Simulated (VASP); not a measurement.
Crystal: Au.

```
Au
1.0
     0.00000    3.08030    3.08030
     3.08030    0.00000    3.08030
     3.08030    3.08030    0.00000
Au
2
Direct
  0.00000 0.00000 0.00000
  0.25000 0.25000 0.25000
```

This isn't the form of Au at room conditions, which is fcc.

Base run:

* Program: VASP 6.6.1
* Functional: r2SCAN
* Potentials or basis: VASP PAW PBE potentials, release 64 (Au)
* Cutoff: 440 eV
* k mesh: 10 × 10 × 10
* Occupations: fermi-dirac, width 0.05 eV
* Spin: no spin polarisation

Its results: band gap on the k mesh zero (bands 11 and 12 overlap by 0.71 eV); pressure -2.3 GPa.

Question: The run is repeated on the same cell with these changes: functional from r2SCAN to PBEsol; cutoff from 440 eV to 400 eV. What comes out?

Answer: Band gap on the k mesh zero (bands 11 and 12 overlap by 0.62 eV); pressure -3.9 GPa.

Caveats: the PAW data sets were made with another functional, which shifts forces and pressure a little; spin-orbit coupling is left out, which moves the levels of the heavy elements; the cell stands under tension (at least some runs).

Of two timed runs behind this (inputs of 2 atoms), the shorter took 47 s of wall time and the longer 4.7 min, on one MPI rank of Intel Xeon 8259CL. Launch command: `mpirun -np 1 vasp_std > vasp.out`. The hosts were shared with other jobs, which can slow a run.
